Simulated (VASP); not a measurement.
# Na (Im-3m) in VASP: a series of runs, part 2 of 2

VASP 6.6.1. The steps go on from the part before.

## Step 4: Relaxation of cell and atoms, PBE+D3(BJ)

INCAR reads:

```
PREC = Accurate ; ENCUT = 500
EDIFF = 1E-7 ; ISMEAR = 0
SIGMA = 0.1 ; LREAL = F
LASPH = T ; NELM = 120
ALGO = Normal ; ISIF = 3
LWAVE = F ; LCHARG = F
GGA = PE ; IVDW = 12
IBRION = 2 ; NSW = 100
EDIFFG = -0.002 ; GGA_COMPAT = F
NELMIN = 4
```

KPOINTS reads:

```
regular mesh
0
Gamma
  14 14 14
```

POSCAR reads:

```
Na
1.0
   -2.0394962371      2.0394962371      2.0394962371
    2.0394962371     -2.0394962371      2.0394962371
    2.0394962371      2.0394962371     -2.0394962371
Na
1
Direct
    0.0000000000      0.0000000000      0.0000000000
```

Potentials or basis: VASP PAW PBE potentials, release 64 (Na_pv).

Started as:

```console
> cat potpaw_PBE.64/Na_pv/POTCAR > POTCAR
> mpirun -np 1 vasp_std > vasp.out
```

OUTCAR:

```text
PREC = Accurate
   ENCUT = 500
   EDIFF = 1E-7
   ISMEAR = 0
   LREAL = F
   LASPH = T
   NELM = 120
   ISIF = 3
   GGA = PE
   IVDW = 12
   IBRION = 2
   NSW = 100
   EDIFFG = -0.002
   NELMIN = 4
 IVDW          = 12

 ion  position               nearest neighbor table
   1  0.000  0.000  0.000-

  LATTYP: Found a body centered cubic cell.
 ALAT       =     4.0789924742

  Lattice vectors:

 A1 = (  -2.0394962371,   2.0394962371,   2.0394962371)
 A2 = (   2.0394962371,  -2.0394962371,   2.0394962371)
 A3 = (   2.0394962371,   2.0394962371,  -2.0394962371)

Analysis of symmetry for initial positions (statically):
=====================================================================
 Subroutine PRICEL returns:
 Original cell was already a primitive cell.

 Routine SETGRP: Setting up the symmetry group for a
 body centered cubic supercell.

 Subroutine GETGRP returns: Found 48 space group operations
 (whereof 48 operations were pure point group operations)
 out of a pool of 48 trial point group operations.

The static configuration has the point symmetry O_h .

Analysis of symmetry for dynamics (positions and initial velocities):
=====================================================================
 Subroutine PRICEL returns:
 Original cell was already a primitive cell.

 Routine SETGRP: Setting up the symmetry group for a
 body centered cubic supercell.

 Subroutine GETGRP returns: Found 48 space group operations
 (whereof 48 operations were pure point group operations)
 out of a pool of 48 trial point group operations.

The dynamic configuration has the point symmetry O_h .

 Subroutine INISYM returns: Found 48 space group operations
 (whereof 48 operations are pure point group operations),
 and found     1 'primitive' translations

----------------------------------------------------------------------------------------

                                     Primitive cell

  volume of cell :      33.9335

  direct lattice vectors                    reciprocal lattice vectors
    -2.039496237  2.039496237  2.039496237     0.000000000  0.245158579  0.245158579
     2.039496237 -2.039496237  2.039496237     0.245158579  0.000000000  0.245158579
     2.039496237  2.039496237 -2.039496237     0.245158579  0.245158579  0.000000000

  length of vectors
     3.532511105  3.532511105  3.532511105     0.346706588  0.346706588  0.346706588

  position of ions in fractional coordinates (direct lattice)
     0.000000000  0.000000000  0.000000000

  ion indices of the primitive-cell ions
   primitive index   ion index
                 1           1

----------------------------------------------------------------------------------------

 KPOINTS: regular mesh

Automatic generation of k-mesh.
 Grid dimensions read from file:
 generate k-points for:   14   14   14

 Generating k-lattice:
[... 92 lines left out ...]
   LRPA    =     F    only Hartree local field effects (RPA)
 conjugate gradient relaxation of ions
 non-spin polarized calculation
 Gauss-broadening in eV      SIGMA  =   0.10
  energy-cutoff  :      500.00
  volume of cell :       33.93
 maximum number of plane-waves:       897
 NGX is ok and might be reduce to    28

--------------------------------------- Ionic step        1  -------------------------------------------

 number of electron       6.9999999 magnetization

 Free energy of the ion-electron system (eV)
  ---------------------------------------------------
  ext. energy  EPLUGINS =         0.00000000
  ---------------------------------------------------
  free energy    TOTEN  =        -1.30507476 eV

  energy without entropy =       -1.30212438  energy(sigma->0) =       -1.30359957

------------------------ aborting loop because EDIFF is reached ----------------------------------------

 Edisp (eV)   -0.16789

 E8    (eV) :    -0.0817

  FORCE on cell =-STRESS in cart. coord.  units (eV):
  Direction    XX          YY          ZZ          XY          YZ          ZX
  --------------------------------------------------------------------------------------
  -------------------------------------------------------------------------------------
  Total      -0.00842    -0.00842    -0.00842    -0.00000     0.00000     0.00000
  in kB      -0.39765    -0.39765    -0.39765    -0.00000     0.00000     0.00000
  external pressure =       -0.40 kB  Pullay stress =        0.00 kB

 VOLUME and BASIS-vectors are now :
 -----------------------------------------------------------------------------
  energy-cutoff  :      500.00
  volume of cell :       33.93
      direct lattice vectors                 reciprocal lattice vectors
    -2.039496237  2.039496237  2.039496237     0.000000000  0.245158579  0.245158579
     2.039496237 -2.039496237  2.039496237     0.245158579  0.000000000  0.245158579
     2.039496237  2.039496237 -2.039496237     0.245158579  0.245158579  0.000000000

 POSITION                                       TOTAL-FORCE (eV/Angst)
 -----------------------------------------------------------------------------------
      0.00000      0.00000      0.00000        -0.000000      0.000000     -0.000000
 -----------------------------------------------------------------------------------
    total drift:                               -0.000000     -0.000000     -0.000000

  FREE ENERGIE OF THE ION-ELECTRON SYSTEM (eV)
  ---------------------------------------------------
  free  energy   TOTEN  =        -1.4729647816 eV

  energy  without entropy=       -1.4700144078  energy(sigma->0) =       -1.47148959

--------------------------------------- Ionic step        2  -------------------------------------------

 number of electron       7.0000000 magnetization

 Free energy of the ion-electron system (eV)
  ---------------------------------------------------
  ext. energy  EPLUGINS =         0.00000000
  ---------------------------------------------------
  free energy    TOTEN  =        -1.30487757 eV

  energy without entropy =       -1.30192827  energy(sigma->0) =       -1.30340292

 E-fermi :   0.5753     XC(G=0):  -6.7407

 val. band max:        0.5479034961   @ k =  -0.3571   0.4286   0.1429
 cond. band min:       0.6325694795   @ k =   0.3571   0.0714   0.0714
 fundamental gap:      0.0846659834
 Fermi energy:         0.5753166514

 k-point     1 :       0.0000    0.0000    0.0000
  band No.  band energies     occupation
      1     -24.2375      2.00000
      2     -24.2375      2.00000
      3     -24.2375      2.00000
      4      -2.8722      2.00000
      5      12.9269      0.00000
      6      12.9269      0.00000
      7      12.9269      0.00000
[... 221 lines left out ...]
 k-point    24 :       0.3571    0.2857    0.0000
  band No.  band energies     occupation
      1     -24.2746      2.00000
      2     -24.2671      2.00000
      3     -24.2435      2.00000
      4       2.3849      0.00000
      5       2.8431      0.00000
      6       4.2426      0.00000
      7       9.1237      0.00000

 [... further k-points ...]

------------------------ aborting loop because EDIFF is reached ----------------------------------------

 Edisp (eV)   -0.16809

 E8    (eV) :    -0.0818

  FORCE on cell =-STRESS in cart. coord.  units (eV):
  Direction    XX          YY          ZZ          XY          YZ          ZX
  --------------------------------------------------------------------------------------
  -------------------------------------------------------------------------------------
  Total       0.00195     0.00195     0.00195     0.00000     0.00000     0.00000
  in kB       0.09213     0.09213     0.09213     0.00000     0.00000     0.00000
  external pressure =        0.09 kB  Pullay stress =        0.00 kB

 VOLUME and BASIS-vectors are now :
 -----------------------------------------------------------------------------
  energy-cutoff  :      500.00
  volume of cell :       33.89
      direct lattice vectors                 reciprocal lattice vectors
    -2.038667577  2.038667577  2.038667577     0.000000000  0.245258229  0.245258229
     2.038667577 -2.038667577  2.038667577     0.245258229  0.000000000  0.245258229
     2.038667577  2.038667577 -2.038667577     0.245258229  0.245258229  0.000000000

 POSITION                                       TOTAL-FORCE (eV/Angst)
 -----------------------------------------------------------------------------------
      0.00000      0.00000      4.07734        -0.000000      0.000000      0.000000
 -----------------------------------------------------------------------------------
    total drift:                                0.000000     -0.000000      0.000000

  FREE ENERGIE OF THE ION-ELECTRON SYSTEM (eV)
  ---------------------------------------------------
  free  energy   TOTEN  =        -1.4729656330 eV

  energy  without entropy=       -1.4700163278  energy(sigma->0) =       -1.47149098

 reached required accuracy - stopping structural energy minimisation
```

Run time: 41 s. Hardware: 1 thread of Intel Xeon 8259CL, shared host; peak memory 0.17 GiB.

What came out:

```yaml
Free_energy: -1.4730 eV
Relaxed_volume: 33.89 Å³/atom
Relaxed_cell: a = 3.531 Å, b = 3.531 Å, c = 3.531 Å, α = 109.47°, β = 109.47°, γ = 109.47°
Space_group_after_relaxing_to_0.1_Å: Im-3m (No. 229)
Energy_gained_by_relaxing: 0.0 meV/atom
Ionic_steps: 2
Pressure_after_relaxing: 0.0 GPa
Band_gap_on_the_k_mesh: zero (an odd number of electrons rules out a gap without spin polarisation)
Dispersion_energy_per_atom: -0.168 eV
```

Final structure:
```cif
data_structure
_symmetry_space_group_name_H-M 'P 1'
_symmetry_Int_Tables_number 1
_cell_length_a 3.5311
_cell_length_b 3.5311
_cell_length_c 3.5311
_cell_angle_alpha 109.471
_cell_angle_beta 109.471
_cell_angle_gamma 109.471
_cell_volume 33.89
loop_
_atom_site_label
_atom_site_type_symbol
_atom_site_fract_x
_atom_site_fract_y
_atom_site_fract_z
_atom_site_occupancy
Na1 Na 0.00000 0.00000 0.00000 1
```

Levels at points of the mesh, in eV from the Fermi level:
| k point | band 1 | band 2 | band 3 | band 4 | band 5 | band 6 |
| --- | --- | --- | --- | --- | --- | --- |
| (0.00, 0.00, 0.00) | -24.81 | -24.81 | -24.81 | -3.45 | 12.35 | 12.35 |
| (0.50, 0.00, 0.00) | -24.86 | -24.83 | -24.81 | 0.81 | 1.34 | 8.61 |
| (0.50, 0.50, 0.50) | -24.85 | -24.85 | -24.85 | 4.69 | 4.69 | 5.24 |

## Step 5: Relaxation of cell and atoms, PBE+D3(BJ)

This run uses another cell than the first one, of 37.98 Å³/atom.

INCAR reads:

```
  PREC = Accurate
  ENCUT = 500
  EDIFF = 1E-7
  ISMEAR = 0
  SIGMA = 0.1
  LREAL = False
  LASPH = True
  NELM = 120
  ALGO = Normal
  ISIF = 3
  LWAVE = False
  LCHARG = False
  GGA = PE
  IVDW = 12
  IBRION = 2
  NSW = 100
  EDIFFG = -0.002
  GGA_COMPAT = False
  NELMIN = 4
```

KPOINTS is that of step 4.

POSCAR reads:

```
Na
1.0
   -2.1175000000      2.1175000000      2.1175000000
    2.1175000000     -2.1175000000      2.1175000000
    2.1175000000      2.1175000000     -2.1175000000
Na
1
Direct
    0.0000000000      0.0000000000      0.0000000000
```

Potentials or basis: VASP PAW PBE potentials, release 64 (Na_pv).

Started as:

```console
> cat potpaw_PBE.64/Na_pv/POTCAR > POTCAR
> mpirun -np 1 vasp_std > vasp.out
```

OUTCAR:

```text
PREC = Accurate
   ENCUT = 500
   EDIFF = 1E-7
   ISMEAR = 0
   LREAL = False
   LASPH = True
   NELM = 120
   ISIF = 3
   GGA = PE
   IVDW = 12
   IBRION = 2
   NSW = 100
   EDIFFG = -0.002
   NELMIN = 4
 IVDW          = 12

 ion  position               nearest neighbor table
   1  0.000  0.000  0.000-

  LATTYP: Found a body centered cubic cell.
 ALAT       =     4.2350000000

  Lattice vectors:

 A1 = (  -2.1175000000,   2.1175000000,   2.1175000000)
 A2 = (   2.1175000000,  -2.1175000000,   2.1175000000)
 A3 = (   2.1175000000,   2.1175000000,  -2.1175000000)

Analysis of symmetry for initial positions (statically):
=====================================================================
 Subroutine PRICEL returns:
 Original cell was already a primitive cell.

 Routine SETGRP: Setting up the symmetry group for a
 body centered cubic supercell.

 Subroutine GETGRP returns: Found 48 space group operations
 (whereof 48 operations were pure point group operations)
 out of a pool of 48 trial point group operations.

The static configuration has the point symmetry O_h .

Analysis of symmetry for dynamics (positions and initial velocities):
=====================================================================
 Subroutine PRICEL returns:
 Original cell was already a primitive cell.

 Routine SETGRP: Setting up the symmetry group for a
 body centered cubic supercell.

 Subroutine GETGRP returns: Found 48 space group operations
 (whereof 48 operations were pure point group operations)
 out of a pool of 48 trial point group operations.

The dynamic configuration has the point symmetry O_h .

 Subroutine INISYM returns: Found 48 space group operations
 (whereof 48 operations are pure point group operations),
 and found     1 'primitive' translations

----------------------------------------------------------------------------------------

                                     Primitive cell

  volume of cell :      37.9778

  direct lattice vectors                    reciprocal lattice vectors
    -2.117500000  2.117500000  2.117500000     0.000000000  0.236127509  0.236127509
[... 94 lines left out ...]
   PSTRESS=    0.0 pullay stress
   NELECT =       7.0000    total number of electrons
   NUPDOWN=      -1.0000    fix difference up-down
   EMIN   =  10.00;   EMAX   =-10.00  energy-range for DOS
   EFERMI =   0.00;   METHOD = LEGACY
   ISMEAR =     0;   SIGMA  =   0.10  broadening in eV -4-tet -1-fermi 0-gaus
   EFERMI_NEDOS =   21; number of points for ismear=-14 and -15
   IALGO  =     38    algorithm
   IMIX   =      4    mixing-type and parameters
     AMIX     =   0.40;   BMIX     =  1.00
     AMIX_MAG =   1.60;   BMIX_MAG =  1.00
  volume/ion in A,a.u.               =      37.98       256.29
  Fermi-wavevector in a.u.,A,eV,Ry     =   0.931674  1.760609 11.810087  0.868017
  Thomas-Fermi vector in A             =   2.058192
   LORBIT       =      0    0 simple, 1 ext, 2 COOP (PROOUT), +10 PAW based schemes
   GGA     = PE    functional components
   LHFCALC =     F    Hartree Fock is set to
   AEXX    =    0.0000 exact exchange contribution
   IVDW    =    12    specifies the selected vdW correction
   LEPSILON=     F    determine dielectric tensor
   LRPA    =     F    only Hartree local field effects (RPA)
 conjugate gradient relaxation of ions
 non-spin polarized calculation
 Gauss-broadening in eV      SIGMA  =   0.10
  energy-cutoff  :      500.00
  volume of cell :       37.98
 maximum number of plane-waves:       978
   NGX = 13   NGY = 13   NGZ = 13

--------------------------------------- Ionic step        1  -------------------------------------------

 number of electron       7.0000012 magnetization

 Free energy of the ion-electron system (eV)
  ---------------------------------------------------
  ext. energy  EPLUGINS =         0.00000000
  ---------------------------------------------------
  free energy    TOTEN  =        -1.31149960 eV

  energy without entropy =       -1.30844563  energy(sigma->0) =       -1.30997262

------------------------ aborting loop because EDIFF is reached ----------------------------------------

 Edisp (eV)   -0.15065

 E8    (eV) :    -0.0737
[... 108 lines left out ...]
--------------------------------------- Ionic step        4  -------------------------------------------

 number of electron       6.9999999 magnetization

 Free energy of the ion-electron system (eV)
  ---------------------------------------------------
  ext. energy  EPLUGINS =         0.00000000
  ---------------------------------------------------
  free energy    TOTEN  =        -1.30534453 eV

  energy without entropy =       -1.30239427  energy(sigma->0) =       -1.30386940

 E-fermi :   0.5721     XC(G=0):  -6.7377

 val. band max:        0.5447069996   @ k =  -0.3571   0.4286   0.1429
 cond. band min:       0.6293240380   @ k =   0.3571   0.0714   0.0714
 fundamental gap:      0.0846170384
 Fermi energy:         0.5721153403

 k-point     1 :       0.0000    0.0000    0.0000
  band No.  band energies     occupation
      1     -24.2416      2.00000
      2     -24.2416      2.00000
      3     -24.2416      2.00000
      4      -2.8731      2.00000
      5      12.9165      0.00000
      6      12.9165      0.00000
      7      12.9165      0.00000
[... 221 lines left out ...]
 k-point    24 :       0.3571    0.2857    0.0000
  band No.  band energies     occupation
      1     -24.2786      2.00000
      2     -24.2711      2.00000
      3     -24.2475      2.00000
      4       2.3808      0.00000
      5       2.8385      0.00000
      6       4.2364      0.00000
      7       9.1141      0.00000

 [... further k-points ...]

------------------------ aborting loop because EDIFF is reached ----------------------------------------

 Edisp (eV)   -0.16792

 E8    (eV) :    -0.0817
[... 24 lines left out ...]
  FREE ENERGIE OF THE ION-ELECTRON SYSTEM (eV)
  ---------------------------------------------------
  free  energy   TOTEN  =        -1.4732597457 eV

  energy  without entropy=       -1.4703094878  energy(sigma->0) =       -1.47178462

 reached required accuracy - stopping structural energy minimisation
```

Run time: 78 s. Hardware: 1 thread of Intel Xeon 8259CL, shared host; peak memory 0.17 GiB.

Results:

| Item | Value |
| --- | --- |
| Free energy | -1.4733 eV |
| Relaxed volume | 33.93 Å³/atom |
| Relaxed cell | a = 3.532 Å, b = 3.532 Å, c = 3.532 Å, α = 109.47°, β = 109.47°, γ = 109.47° |
| Space group after relaxing (to 0.1 Å) | Im-3m (No. 229) |
| Energy gained by relaxing | 11.1 meV/atom |
| Ionic steps | 4 |
| Pressure after relaxing | 0.0 GPa |
| Band gap on the k mesh | zero (an odd number of electrons rules out a gap without spin polarisation) |
| Dispersion energy per atom | -0.168 eV |

Step by step:
| step | energy change (eV) | largest force (eV/Å) | pressure (GPa) | volume (Å³) |
| --- | --- | --- | --- | --- |
| 1 | 0.0000 | 0.0000 | -0.83 | 37.98 |
| 2 | -0.0049 | 0.0000 | -0.65 | 36.90 |
| 3 | -0.0111 | 0.0000 | 0.03 | 33.81 |
| 4 | -0.0111 | 0.0000 | 0.00 | 33.93 |

Final structure:
```xyz
1
Lattice="-2.0394 2.0394 2.0394 2.0394 -2.0394 2.0394 2.0394 2.0394 -2.0394" Properties=species:S:1:pos:R:3 pbc="T T T"
Na    0.0000    0.0000    0.0000
```

## Step 6: Overview

| task | cell | gap on the mesh (eV) | pressure (GPa) | relaxed volume (Å³/atom) |
| --- | --- | --- | --- | --- |
| single point | a = 3.533 Å, angles 109.5°, 1 atom | none | 0.0 | - |
| relaxation of cell and atoms | relaxed from a = 3.533 Å, angles 109.5°, 1 atom | none | 0.0 | 33.89 |
| relaxation of cell and atoms | relaxed from a = 3.668 Å, angles 109.5°, 1 atom | none | 0.0 | 33.93 |

Alike in all rows: level PBE+D3(BJ); potentials or basis VASP PAW PBE potentials, release 64 (Na_pv); no spin polarisation; k mesh 14 × 14 × 14; cutoff (eV) 500; smearing gaussian 0.1 eV.

Absolute energies hang on the potentials; compare differences alone.

The gap in the log of VASP goes by the Fermi energy; the results here count the filled bands.